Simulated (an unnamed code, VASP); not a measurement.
# BN in VASP and in the unnamed code

```
B N
1.0
     2.52268    0.00000    0.00000
    -1.26134    2.18471    0.00000
     0.00000    0.00000    4.17434
B N
2 2
Direct
  0.33333 0.66667 0.94328
  0.66667 0.33333 0.44328
  0.33333 0.66667 0.43072
  0.66667 0.33333 0.93072
```

Change from the starting cell: polar distortion scaled by 0.10.

Alike in both runs: task single point; functional LDA; k mesh 12 × 12 × 6; no spin polarisation.

|  | VASP | unnamed code |
| --- | --- | --- |
| version | VASP 6.6.1 | unnamed code |
| potentials or method | VASP PAW LDA potentials, release 64 (B, N) | scalar-relativistic, plane waves, PAW |
| plane-wave cutoff (eV) | 600 | 420 |
| occupations | gaussian, width 0.01 eV | fixed |
| valence electrons in the cell | 16 | 16 |

```tsv
	VASP	unnamed code	unnamed code less VASP
gap on the k mesh at the Fermi level (eV)	3.04	3.06	+0.016
least direct gap on the mesh (eV)	4.81	4.81	+0.006
pressure (GPa)	29.4	28.5	-0.89
traceless stress, the component that is largest in VASP (GPa)	40.49	41.25	+0.762
rms of the force components (eV/Å)	0.471	0.470	-0.0013
```

The unnamed code warns that its potentials were made for another functional, while VASP's fit it. LDA's correlation is that of Perdew and Zunger in VASP and of Perdew and Wang (1992) in the unnamed code. Atom by atom the forces differ by 0.001 eV/Å (rms over components). Both programs put the cell under a high pressure, so it lies far from rest at this level.

Cost of the runs:

|  | VASP | unnamed code |
| --- | --- | --- |
| wall time | not given | 7.2 s |
| run on | 1 core | 4 threads |
| processor | Intel Xeon 8259CL | AMD EPYC (Zen 3) |
| launch command | `mpirun -np 1 vasp_std > vasp.out` | `dft run input.yaml --threads 4 --pin off --max-ram 10240MiB --backend cpu --events-out ev --progress --plain --runs-dir out` |

Each time is that of a single run on a shared host, so it is rough. A run may also have computed things that aren't shown. The unnamed code was a development build.
